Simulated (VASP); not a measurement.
# Mg3C (P6_3/mcm) in VASP: further runs

The runs below take Mg3C through single point, with PBE.

Everything below comes from runs of VASP 6.6.1. Logs are shortened: lines on timing, memory, paths and dates and some standing lists are left out, and cuts for length are marked.

## 1. The cell of the first run

It takes space group P6_3/mcm (No. 193, hexagonal). The conventional cell has a = 5.689 Å, b = 5.689 Å, c = 5.275 Å, α = 90.00°, β = 90.00°, γ = 120.00°. Mg (site symmetry m2m) has 2 C at 2.21 Å within 2.9 Å. Within 2.9 Å of C (site symmetry -3m) lie 6 Mg at 2.21 Å and 2 C at 2.64 Å.

## 2. Single point, PBE

File INCAR:

```
SYSTEM = Mg3C
ALGO = Normal
EDIFF = 1E-6
ENCUT = 600
GGA = PE
GGA_COMPAT = .FALSE.
ISIF = 2
ISMEAR = 0
LASPH = .TRUE.
LCHARG = .FALSE.
LREAL = .FALSE.
LWAVE = .FALSE.
NBANDS = 20
NELM = 120
PREC = Accurate
SIGMA = 0.1
```

File KPOINTS:

```
k-points
0
G
  6 6 4
  0 0 0
```

File POSCAR:

```
Mg3C
1.0
    5.6885715398      0.0000000000      0.0000000000
   -2.8442857699      4.9264474647      0.0000000000
    0.0000000000      0.0000000000      5.2749241664
Mg C
6 2
Direct
    0.3114380518      0.0000000000      0.2500000000
    0.3114380518      0.3114380518      0.7500000000
    0.0000000000      0.3114380518      0.2500000000
    0.6885619482      0.0000000000      0.7500000000
    0.6885619482      0.6885619482      0.2500000000
    0.0000000000      0.6885619482      0.7500000000
    0.0000000000      0.0000000000      0.0000000000
    0.0000000000      0.0000000000      0.5000000000
```

Potentials or basis: VASP PAW PBE potentials, release 64 (Mg, C).

On the command line:

```sh
$ cat potpaw_PBE.64/Mg/POTCAR potpaw_PBE.64/C/POTCAR > POTCAR
$ mpirun -np 1 vasp_std > vasp.out
```

OUTCAR:

```text
SYSTEM = Mg3C
   EDIFF = 1E-6
   ENCUT = 600
   GGA = PE
   ISIF = 2
   ISMEAR = 0
   LASPH = .TRUE.
   LREAL = .FALSE.
   NELM = 120
   PREC = Accurate

 ion  position               nearest neighbor table
   1  0.311  0.000  0.250-   7 2.21   8 2.21   3 3.07   5 3.07   6 3.18   2 3.18   6 3.18   2 3.18
                             3 3.40   5 3.40   5 3.40   3 3.40   4 3.40   4 3.40
   2  0.311  0.311  0.750-   7 2.21   8 2.21   6 3.07   4 3.07   1 3.18   1 3.18   3 3.18   3 3.18
                             4 3.40   6 3.40   6 3.40   4 3.40   5 3.40   5 3.40
   3  0.000  0.311  0.250-   7 2.21   8 2.21   5 3.07   1 3.07   4 3.18   4 3.18   2 3.18   2 3.18
                             1 3.40   5 3.40   5 3.40   1 3.40   6 3.40   6 3.40
   4  0.689  0.000  0.750-   7 2.21   8 2.21   2 3.07   6 3.07   5 3.18   3 3.18   3 3.18   5 3.18
                             6 3.40   2 3.40   2 3.40   6 3.40   1 3.40   1 3.40
   5  0.689  0.689  0.250-   7 2.21   8 2.21   3 3.07   1 3.07   4 3.18   4 3.18   6 3.18   6 3.18
                             1 3.40   3 3.40   3 3.40   1 3.40   2 3.40   2 3.40
   6  0.000  0.689  0.750-   7 2.21   8 2.21   2 3.07   4 3.07   1 3.18   1 3.18   5 3.18   5 3.18
                             4 3.40   2 3.40   2 3.40   4 3.40   3 3.40   3 3.40
   7  0.000  0.000  0.000-   2 2.21   3 2.21   5 2.21   6 2.21   1 2.21   4 2.21
   8  0.000  0.000  0.500-   2 2.21   3 2.21   5 2.21   6 2.21   1 2.21   4 2.21

  LATTYP: Found a hexagonal cell.
 ALAT       =     5.6885715398
 C/A-ratio  =     0.9272844913

  Lattice vectors:

 A1 = (   5.6885715398,   0.0000000000,   0.0000000000)
 A2 = (  -2.8442857699,   4.9264474647,   0.0000000000)
 A3 = (   0.0000000000,   0.0000000000,   5.2749241664)

Analysis of symmetry for initial positions (statically):
=====================================================================
 Subroutine PRICEL returns:
 Original cell was already a primitive cell.

 Routine SETGRP: Setting up the symmetry group for a
 hexagonal supercell.

 Subroutine GETGRP returns: Found 24 space group operations
 (whereof 12 operations were pure point group operations)
 out of a pool of 24 trial point group operations.

The static configuration has the point symmetry D_3d.
 The point group associated with its full space group is D_6h.

Analysis of symmetry for dynamics (positions and initial velocities):
=====================================================================
 Subroutine PRICEL returns:
 Original cell was already a primitive cell.

 Routine SETGRP: Setting up the symmetry group for a
 hexagonal supercell.

 Subroutine GETGRP returns: Found 24 space group operations
 (whereof 12 operations were pure point group operations)
 out of a pool of 24 trial point group operations.

The dynamic configuration has the point symmetry D_3d.
 The point group associated with its full space group is D_6h.

 Subroutine INISYM returns: Found 24 space group operations
 (whereof 12 operations are pure point group operations),
 and found     1 'primitive' translations

----------------------------------------------------------------------------------------

                                     Primitive cell

  volume of cell :     147.8268

  direct lattice vectors                    reciprocal lattice vectors
     5.688571540  0.000000000  0.000000000     0.175791056  0.101493014  0.000000000
    -2.844285770  4.926447465  0.000000000     0.000000000  0.202986027  0.000000000
     0.000000000  0.000000000  5.274924166     0.000000000  0.000000000  0.189576185

  length of vectors
     5.688571540  5.688571540  5.274924166     0.202986027  0.202986027  0.189576185

  position of ions in fractional coordinates (direct lattice)
     0.311438052  0.000000000  0.250000000
     0.311438052  0.311438052  0.750000000
     0.000000000  0.311438052  0.250000000
     0.688561948  0.000000000  0.750000000
     0.688561948  0.688561948  0.250000000
     0.000000000  0.688561948  0.750000000
     0.000000000  0.000000000  0.000000000
     0.000000000  0.000000000  0.500000000

  ion indices of the primitive-cell ions
   primitive index   ion index
                 1           1
                 2           2
                 3           3
                 4           4
                 5           5
                 6           6
                 7           7
                 8           8

----------------------------------------------------------------------------------------

 KPOINTS: k-points

Automatic generation of k-mesh.
 Grid dimensions read from file:
 generate k-points for:    6    6    4

 Generating k-lattice:

  Cartesian coordinates                     Fractional coordinates (reciprocal lattice)
     0.029298509  0.016915502  0.000000000     0.166666667 -0.000000000  0.000000000
     0.000000000  0.033831005  0.000000000     0.000000000  0.166666667  0.000000000
     0.000000000  0.000000000  0.047394046     0.000000000  0.000000000  0.250000000

  Length of vectors
     0.033831005  0.033831005  0.047394046

  Shift w.r.t. Gamma in fractional coordinates (k-lattice)
     0.000000000  0.000000000  0.000000000

 Subroutine IBZKPT returns following result:
 ===========================================

 Found     21 irreducible k-points:

 Following reciprocal coordinates:
            Coordinates               Weight
  0.000000  0.000000  0.000000      1.000000
  0.166667  0.000000  0.000000      6.000000
  0.333333  0.000000  0.000000      6.000000
  0.500000  0.000000  0.000000      3.000000
  0.166667  0.166667  0.000000      6.000000
  0.333333  0.166667  0.000000     12.000000
[... 13 lines left out ...]
  0.333333  0.166667  0.500000     12.000000
  0.333333  0.333333  0.500000      2.000000
   k-points           NKPTS =     21   k-points in BZ     NKDIM =     21   number of bands    NBANDS=     20
   number of dos      NEDOS =    301   number of ions     NIONS =      8
   total plane-waves  NPLWV =  96768
   dimension x,y,z NGX =    48 NGY =   48 NGZ =   42
   dimension x,y,z NGXF=    96 NGYF=   96 NGZF=   84
   ions per type =               6   2
   NGX,Y,Z   is equivalent  to a cutoff of  14.03, 14.03, 13.24 a.u.
   NGXF,Y,Z  is equivalent  to a cutoff of  28.06, 28.06, 26.47 a.u.
 SYSTEM =  Mg3C
   PREC   = accura    normal or accurate (medium, high low for compatibility)
   ISTART =      0    job   : 0-new  1-cont  2-samecut
   ICHARG =      2    charge: 1-file 2-atom 10-const
   ISPIN  =      1    spin polarized calculation?
   LNONCOLLINEAR =      F non collinear calculations
   LSORBIT =      F    spin-orbit coupling
   LASPH  =      T    aspherical Exc in radial PAW
   ENCUT  =  600.0 eV  44.10 Ry    6.64 a.u.  11.36 11.36 10.54*2*pi/ulx,y,z
   NELM   =    120;   NELMIN=  2; NELMDL= -5     # of ELM steps
   EDIFF  = 0.1E-05   stopping-criterion for ELM
   LREAL  =      F    real-space projection
   EDIFFG = 0.1E-04   stopping-criterion for IOM
   NSW    =      0    number of steps for IOM
   IBRION =     -1    ionic relax: 0-MD 1-quasi-New 2-CG
   NFREE  =      0    steps in history (QN), initial steepest desc. (CG)
   ISIF   =      2    stress and relaxation
   ISYM   =      2    0-nonsym 1-usesym 2-fastsym
   POTIM  = 0.5000    time-step for ionic-motion
   TEBEG  =    0.0;   TEEND  =   0.0 temperature during run
   PSTRESS=    0.0 pullay stress
   NELECT =      20.0000    total number of electrons
   NUPDOWN=      -1.0000    fix difference up-down
   EMIN   =  10.00;   EMAX   =-10.00  energy-range for DOS
   EFERMI =   0.00;   METHOD = LEGACY
   ISMEAR =     0;   SIGMA  =   0.10  broadening in eV -4-tet -1-fermi 0-gaus
   EFERMI_NEDOS =   21; number of points for ismear=-14 and -15
   IALGO  =     38    algorithm
   IMIX   =      4    mixing-type and parameters
     AMIX     =   0.40;   BMIX     =  1.00
     AMIX_MAG =   1.60;   BMIX_MAG =  1.00
  volume/ion in A,a.u.               =      18.48       124.70
  Fermi-wavevector in a.u.,A,eV,Ry     =   0.840428  1.588178  9.610051  0.706319
  Thomas-Fermi vector in A             =   1.954808
   LORBIT       =      0    0 simple, 1 ext, 2 COOP (PROOUT), +10 PAW based schemes
   GGA     = PE    functional components
   LHFCALC =     F    Hartree Fock is set to
   AEXX    =    0.0000 exact exchange contribution
   IVDW    =     0    specifies the selected vdW correction
   LEPSILON=     F    determine dielectric tensor
   LRPA    =     F    only Hartree local field effects (RPA)
 non-spin polarized calculation
 Gauss-broadening in eV      SIGMA  =   0.10
  energy-cutoff  :      600.00
  volume of cell :      147.83
 maximum number of plane-waves:      4956
 NGX is ok and might be reduce to    48
   NGX = 23   NGY = 23   NGZ = 21

 number of electron      20.0000000 magnetization

 Free energy of the ion-electron system (eV)
  ---------------------------------------------------
  ext. energy  EPLUGINS =         0.00000000
  ---------------------------------------------------
  free energy    TOTEN  =       -24.10709204 eV

  energy without entropy =      -24.08772431  energy(sigma->0) =      -24.09740818

 E-fermi :   2.7819     XC(G=0):  -8.8302

 val. band max:        2.7692871124   @ k =   0.1667   0.0000   0.5000
 cond. band min:       2.9968507874   @ k =   0.0000   0.0000   0.2500
 fundamental gap:      0.2275636749
 Fermi energy:         2.7818934178

 k-point     1 :       0.0000    0.0000    0.0000
  band No.  band energies     occupation
      1      -8.3936      2.00000
      2      -5.6150      2.00000
      3      -1.7380      2.00000
      4      -1.5818      2.00000
      5      -0.7712      2.00000
      6      -0.7712      2.00000
[... 12 lines left out ...]
     19       7.6558      0.00000
     20       8.1148      0.00000

 k-point     2 :       0.1667    0.0000    0.0000
  band No.  band energies     occupation
      1      -8.3651      2.00000
      2      -5.6057      2.00000
      3      -2.0519      2.00000
      4      -1.7033      2.00000
      5      -0.8907      2.00000
      6      -0.2542      2.00000
[... 12 lines left out ...]
     19       7.9597      0.00000
     20       8.0640      0.00000

 k-point     3 :       0.3333    0.0000    0.0000
  band No.  band energies     occupation
      1      -8.3062      2.00000
      2      -5.5868      2.00000
      3      -2.5510      2.00000
      4      -1.6311      2.00000
      5      -1.0907      2.00000
      6      -0.0751      2.00000
[... 12 lines left out ...]
     19       7.6138      0.00000
     20       7.8782      0.00000

 k-point     4 :       0.5000    0.0000    0.0000
  band No.  band energies     occupation
      1      -8.2757      2.00000
      2      -5.5773      2.00000
      3      -2.7377      2.00000
      4      -1.5936      2.00000
      5      -1.1771      2.00000
      6      -0.1931      2.00000
[... 12 lines left out ...]
     19       8.2699      0.00000
     20       8.4878      0.00000

 k-point     5 :       0.1667    0.1667    0.0000
  band No.  band energies     occupation
      1      -8.3213      2.00000
      2      -5.5916      2.00000
      3      -2.3983      2.00000
      4      -1.6496      2.00000
      5      -1.2774      2.00000
      6       0.3961      2.00000
[... 12 lines left out ...]
     19       7.7412      0.00000
     20       7.8712      0.00000
[... 284 lines left out ...]
      6      -0.1530      2.00000
[... 12 lines left out ...]
     19       9.6455      0.00000
     20       9.6455      0.00000

 k-point    19 :       0.1667    0.1667    0.5000
  band No.  band energies     occupation
      1      -7.3405      2.00000
      2      -7.3405      2.00000
      3      -1.1990      2.00000
      4      -1.1990      2.00000
      5      -0.2164      2.00000
      6      -0.2164      2.00000
[... 12 lines left out ...]
     19       8.7980      0.00000
     20       8.7980      0.00000

 k-point    20 :       0.3333    0.1667    0.5000
  band No.  band energies     occupation
      1      -7.3045      2.00000
      2      -7.3045      2.00000
      3      -1.3871      2.00000
      4      -1.3871      2.00000
      5      -0.5528      2.00000
      6      -0.5528      2.00000
[... 12 lines left out ...]
     19       9.2877      0.00000
     20       9.2877      0.00000

 k-point    21 :       0.3333    0.3333    0.5000
  band No.  band energies     occupation
      1      -7.2924      2.00000
      2      -7.2924      2.00000
      3      -1.1160      2.00000
      4      -1.1160      2.00000
      5      -1.1160      2.00000
      6      -1.1160      2.00000
[... 12 lines left out ...]
     19       9.6551      0.00000
     20       9.6551      0.00000

------------------------ aborting loop because EDIFF is reached ----------------------------------------

  FORCE on cell =-STRESS in cart. coord.  units (eV):
  Direction    XX          YY          ZZ          XY          YZ          ZX
  --------------------------------------------------------------------------------------
  -------------------------------------------------------------------------------------
  Total       -0.2170066     -0.2170066     -0.0775388      0.0000000      0.0000000      0.0000000
  in kB       -2.3519617     -2.3519617     -0.8403816      0.0000000      0.0000000      0.0000000
  external PRESSURE =      -1.8481016 kB  Pullay stress =       0.0000000 kB

 VOLUME and BASIS-vectors are now :
 -----------------------------------------------------------------------------
  energy-cutoff  :      600.00
  volume of cell :      147.83
      direct lattice vectors                 reciprocal lattice vectors
     5.688571540  0.000000000  0.000000000     0.175791056  0.101493014  0.000000000
    -2.844285770  4.926447465  0.000000000     0.000000000  0.202986027  0.000000000
     0.000000000  0.000000000  5.274924166     0.000000000  0.000000000  0.189576185

 POSITION                                       TOTAL-FORCE (eV/Angst)
 -----------------------------------------------------------------------------------
      1.77164      0.00000      1.31873        -0.005029     -0.000000     -0.000000
      0.88582      1.53428      3.95619        -0.002514     -0.004355      0.000000
     -0.88582      1.53428      1.31873         0.002514     -0.004355      0.000000
      3.91693      0.00000      3.95619         0.005029     -0.000000      0.000000
      1.95847      3.39216      1.31873         0.002514      0.004355     -0.000000
     -1.95847      3.39216      3.95619        -0.002514      0.004355      0.000000
      0.00000      0.00000      0.00000        -0.000000     -0.000000      0.000000
      0.00000      0.00000      2.63746        -0.000000     -0.000000      0.000000
 -----------------------------------------------------------------------------------
    total drift:                               -0.000000     -0.000000      0.000000

  FREE ENERGIE OF THE ION-ELECTRON SYSTEM (eV)
  ---------------------------------------------------
  free  energy   TOTEN  =       -24.1070920401 eV

  energy  without entropy=      -24.0877243134  energy(sigma->0) =      -24.09740818
```

Wall time 2 min (1 thread of Intel Xeon (Emerald Rapids), shared host); peak memory 0.33 GiB.

Results:

- Free energy: -24.1071 eV
- Pressure: -0.2 GPa
- Largest force: 0.005 eV/Å
- Band gap on the k mesh: zero (bands 10 and 11 overlap by 1.03 eV)

Forces on the atoms (eV/Å):
```
Mg  -0.005  0.000  0.000
Mg  -0.003 -0.004  0.000
Mg   0.003 -0.004  0.000
Mg   0.005  0.000  0.000
Mg   0.003  0.004  0.000
Mg  -0.003  0.004  0.000
C    0.000  0.000  0.000
C    0.000  0.000  0.000
```

Stress tensor (GPa, compression positive):
```
-0.24  0.00  0.00
 0.00 -0.24  0.00
 0.00  0.00 -0.08
```

Levels at points of the mesh, in eV from the Fermi level:
```csv
k point,band 8,band 9,band 10,band 11,band 12,band 13
"(0.00, 0.00, 0.00)",-1.18,-0.39,-0.39,-0.10,0.59,0.80
"(0.50, 0.00, 0.00)",-1.30,-0.52,0.55,1.44,1.89,2.00
"(0.00, 0.00, 0.50)",-2.61,-0.90,-0.90,0.96,0.96,0.96
"(0.50, 0.00, 0.50)",-1.72,-0.88,-0.88,0.24,0.24,2.30
```

## 3. Single point, PBE

This run uses another cell than the first one, of 21.40 Å³/atom.

File INCAR:

```
SYSTEM = Mg3C
PREC = Accurate
ENCUT = 600
EDIFF = 1E-6
ISMEAR = 0
SIGMA = 0.1
LREAL = .False.
LASPH = .True.
NELM = 120
ALGO = Normal
ISIF = 2
LWAVE = .False.
LCHARG = .False.
GGA = PE
NBANDS = 20
GGA_COMPAT = .False.
```

File KPOINTS:

```
Automatic mesh
0
Gamma
  6 6 4
  0 0 0
```

File POSCAR:

```
Mg3C
1.0
    5.8773580868      0.0000000000      0.0000000000
   -2.9386790434      5.0899414103      0.0000000000
    0.0000000000      0.0000000000      5.7220945023
Mg C
6 2
Direct
    0.2600000000      0.0000000000      0.2500000000
    0.2600000000      0.2600000000      0.7500000000
    0.0000000000      0.2600000000      0.2500000000
    0.7400000000      0.0000000000      0.7500000000
    0.7400000000      0.7400000000      0.2500000000
    0.0000000000      0.7400000000      0.7500000000
    0.0000000000      0.0000000000      0.0000000000
    0.0000000000      0.0000000000      0.5000000000
```

Potentials or basis: VASP PAW PBE potentials, release 64 (Mg, C).

On the command line:

```sh
$ cat potpaw_PBE.64/Mg/POTCAR potpaw_PBE.64/C/POTCAR > POTCAR
$ mpirun -np 1 vasp_std > vasp.out
```

Wall time 94 s (1 thread of Intel Xeon 8481C, shared host); peak memory 0.36 GiB.

The run converged. Its results:

- Free energy: -22.3543 eV
- Pressure: 5.5 GPa
- Largest force: 1.944 eV/Å
- Band gap on the k mesh: zero (bands 10 and 11 overlap by 0.61 eV)

Forces on the atoms (eV/Å):
```
Mg   1.944  0.000  0.000
Mg   0.972  1.684  0.000
Mg  -0.972  1.684  0.000
Mg  -1.944  0.000  0.000
Mg  -0.972 -1.684  0.000
Mg   0.972 -1.684  0.000
C    0.000  0.000  0.000
C    0.000  0.000  0.000
```

Stress tensor (GPa, compression positive):
```
4.67 0.00 0.00
0.00 4.67 0.00
0.00 0.00 7.07
```

Levels at points of the mesh, in eV from the Fermi level:
```csv
k point,band 7,band 8,band 9,band 10,band 11,band 12,band 13,band 14
"(0.00, 0.00, 0.00)",-1.70,-1.70,0.05,0.05,0.56,0.87,0.94,0.95
"(0.50, 0.00, 0.00)",-2.13,-1.78,-0.26,0.33,0.87,1.69,1.84,2.03
"(0.00, 0.00, 0.50)",-2.83,-2.83,-1.91,-1.91,1.19,1.19,1.19,1.19
"(0.50, 0.00, 0.50)",-2.28,-2.28,-1.04,-1.04,0.29,0.29,2.39,2.39
```

Caveat: the cell stands under pressure; forces of over 1 eV/Å act on the atoms, so gaps and moduli don't describe the material at rest.

The gap in the log of VASP goes by the Fermi energy; the results here count the filled bands.